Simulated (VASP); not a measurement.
The system is Cd.

```
Cd
1.0
    14.00000    0.00000    0.00000
     0.00000   14.40000    0.00000
     0.00000    0.00000   14.80000
Cd
1
Direct
  0.50000 0.50000 0.50000
```

Program: VASP 6.6.1. Alike in all runs: task single point; potentials or basis VASP PAW PBE potentials, release 64 (Cd); spin collinear, zero start; cell as given; k mesh 1 × 1 × 1; cutoff (eV) 520; smearing fermi-dirac 0.01 eV.

Problem. Order these runs on this cell by their band gap on the k mesh, lowest first.
A. level PBE
B. level PBE0; grid for exact exchange (PRECFOCK) Normal; share of exact exchange 0.25
C. level HSE06; grid for exact exchange (PRECFOCK) Normal; share of exact exchange 0.25; screening parameter 0.2079 1/Å

Solution. A (4.48 eV), C (5.00 eV), B (5.74 eV).

A k mesh can miss the band edges.

Wall time of the runs: PBE single point, 2.9 min; PBE0 single point, 5.1 min; HSE06 single point, 5.7 min. They ran on one MPI rank of AMD EPYC 9R45 (Zen 5). This isn't a like-for-like benchmark. The hosts were shared with other jobs.
